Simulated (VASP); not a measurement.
The system is Fe.

```
Fe
1.0
     0.00000    2.33426    2.33426
     2.33426    0.00000    2.33426
     2.33426    2.33426    0.00000
Fe
2
Direct
  0.00000 0.00000 0.00000
  0.50000 0.50000 0.50000
```

This isn't the form of Fe at room conditions, which is bcc.

| Property | Result |
| --- | --- |
| Program | VASP 6.6.1 |
| Task | relaxation of cell and atoms |
| Functional | revPBE |
| Potentials or basis | VASP PAW PBE potentials, release 64 (Fe) |
| Cutoff | 600 eV |
| k mesh | 12 × 12 × 12 |
| Occupations | fermi-dirac, width 0.05 eV |
| Spin | collinear spin, antiferromagnetic start |
| Starting moments | [2.5, -2.5] μB |

At the start: pressure 8.3 GPa; volume 12.72 Å³/atom.

**Question.** How do energy, volume and symmetry change on relaxing?

**Answer.** Over 3 steps the energy falls by 29.6 meV/atom and the volume is 13.90 Å³/atom (+9.3 %); space group Pm-3m (No. 221, to 0.1 Å) before and after; moment 0.00 μB per cell.

The path:
```csv
step,energy change (eV),largest force (eV/Å),pressure (GPa),volume (Å³)
1,0.0000,0.0000,8.30,25.44
2,-0.0590,0.0000,-0.45,27.94
3,-0.0592,0.0000,-0.01,27.80
```

Final structure:
```
CELL_PARAMETERS angstrom
0.00000 2.40425 2.40425
2.40425 0.00000 2.40425
2.40425 2.40425 0.00000
ATOMIC_POSITIONS crystal
Fe 0.00000 0.00000 0.00000
Fe 0.50000 0.50000 0.50000
```

Caveat: the antiferromagnetic order is the one typed at the start, and another may lie lower; the PAW data sets were made with another functional, which shifts forces and pressure a little.

Cost: the revPBE cell relaxation behind this (2 atoms in its input) took 67 s (wall time) on one MPI rank of Intel Xeon 6975P-C (Granite Rapids). Command: `mpirun -np 1 vasp_std > vasp.out`. The host was shared with other jobs.
